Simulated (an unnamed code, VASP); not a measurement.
**Two plane-wave programs on Si**

```
Si
1.0
     4.14824    0.00000    0.00000
    -2.07412    3.59249    0.00000
     0.00000    0.00000    2.67237
Si
2
Direct
  0.33333 0.66667 0.50000
  0.66667 0.33333 0.50000
```

Alike in both runs: task single point; functional HSE06; k mesh 4 × 4 × 5; occupations fermi-dirac, width 0.05 eV; no spin polarisation.

|  | VASP | unnamed code |
| --- | --- | --- |
| version | VASP 6.6.1 | unnamed code |
| potentials or method | VASP PAW PBE potentials, release 64 (Si) | unnamed-code PAW |
| plane-wave cutoff (eV) | 520 | 420 |
| valence electrons in the cell | 8 | 8 |

```tsv
	VASP	unnamed code	unnamed code less VASP
gap on the k mesh at the Fermi level (eV)	none	none	-
pressure (GPa)	-4.2	-3.9	+0.28
traceless stress, the component that is largest in VASP (GPa)	-7.75	-7.82	-0.072
```

A gap of «none» marks a metal or a gap that the smearing closes. With one functional, cell and mesh, what is left measures potentials, basis and numerics.

The k mesh is coarse, so the values compare programs but aren't converged.

Run times:

|  | VASP | unnamed code |
| --- | --- | --- |
| wall time | not given | 5.6 s |
| run on | 1 core | 2 threads |
| processor | Intel Xeon Platinum 8259CL (Skylake/Cascade Lake) | Intel Xeon at 2.7 GHz |
| launch command | `mpirun -np 1 vasp_std > vasp.out` | `dft run input.yaml --threads 2 --pin off --max-ram 5632MiB --backend cpu --events-out ev --progress --plain --runs-dir out` |

Each time is that of a single run on a shared host, so it is rough. A run may also have computed things that aren't shown. The unnamed code was a development build.
